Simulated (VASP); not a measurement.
Here is a VASP 6.6.1 calculation.

INCAR

```
SYSTEM = BN
PREC = Accurate ; ENCUT = 600
EDIFF = 1E-6 ; ISMEAR = 0
SIGMA = 0.05 ; LREAL = .FALSE.
LASPH = .TRUE. ; NELM = 120
ALGO = Normal ; ISIF = 2
LWAVE = .FALSE. ; LCHARG = .TRUE.
GGA = PE ; LELF = .TRUE.
LVHAR = .TRUE. ; NBANDS = 16
GGA_COMPAT = .FALSE.
```

Contents of KPOINTS:

```
Automatic mesh
0
G
  12 12 6
  0 0 0
```

Contents of POSCAR:

```
BN
1.0
    2.5149920951      0.0000000000      0.0000000000
   -1.2574960475      2.1780470446      0.0000000000
    0.0000000000      0.0000000000      4.3587327999
B N
2 2
Direct
    0.6666666667      0.3333333333      0.9998064452
    0.3333333333      0.6666666667      0.4998064452
    0.6666666667      0.3333333333      0.6488647181
    0.3333333333      0.6666666667      0.1488647181
```

Potentials or basis: VASP PAW PBE potentials, release 64 (B, N).

The run is started by

```bash
$ cat potpaw_PBE.64/B/POTCAR potpaw_PBE.64/N/POTCAR > POTCAR
$ mpirun -np 1 vasp_std > vasp.out
```

Problem. Predict the band gap on the k mesh.

Solution. 3.36 eV (least direct gap 7.36 eV).

Problem. Predict the pressure.

Solution. -0.5 GPa.

Problem. What does it give for the largest force?

Solution. 2.513 eV/Å.

Stress tensor (GPa, compression positive):
```
 14.72   0.00   0.00
  0.00  14.72   0.00
  0.00   0.00 -30.84
```

Caveat: the stress differs along the axes, from -31 to 15 GPa; forces of over 1 eV/Å act on the atoms, so gaps and moduli don't describe the material at rest. A k mesh can miss the band edges.

The PBE single point behind this (4 atoms in its input) needed 30 s of wall time on one MPI rank of Intel Xeon 8481C. The host was shared with other jobs.
